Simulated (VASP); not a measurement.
A run of VASP 6.6.1:

File INCAR:

```
SYSTEM = AlNiP
PREC = Accurate
ENCUT = 520
EDIFF = 1E-6
ISMEAR = 0
SIGMA = 0.05
LREAL = .FALSE.
LASPH = .TRUE.
NELM = 200
ALGO = Normal
ISIF = 2
LWAVE = .FALSE.
LCHARG = .FALSE.
ISPIN = 2
MAGMOM = 0 0 2
LORBIT = 11
LMAXMIX = 4
LDIPOL = .TRUE.
IDIPOL = 3
DIPOL = 0.5 0.5 0.306
GGA = PE
IVDW = 12
NBANDS = 20
GGA_COMPAT = .FALSE.
NELMDL = -8
```

Contents of KPOINTS:

```
regular mesh
0
G
  9 9 1
  0 0 0
```

POSCAR

```
AlNiP
1.0
    3.9263062861      0.0000000000      0.0000000000
   -1.9631531430      3.4002809868      0.0000000000
    0.0000000000      0.0000000000     15.5087552725
Al P Ni
1 1 1
Direct
    0.3333333333      0.6666666667      0.2584833665
    0.6666666667      0.3333333333      0.2579188291
    0.3333333333      0.6666666667      0.4024316255
```

Potentials or basis: VASP PAW PBE potentials, release 64 (Al, P, Ni).

Launch:

```console
$ cat potpaw_PBE.64/Al/POTCAR potpaw_PBE.64/P/POTCAR potpaw_PBE.64/Ni/POTCAR > POTCAR
$ mpirun -np 1 vasp_std > vasp.out
```

Hardware: 1 thread of Intel(R) Xeon(R) Processor (Emerald Rapids) (shared host).

**Question.** How long does it take, and how much memory?

**Answer.** It took 4.1 min on 1 thread of Intel(R) Xeon(R) Processor (Emerald Rapids) (shared host), peak memory 0.43 GiB. Counts: scf iterations 38, k points 12.
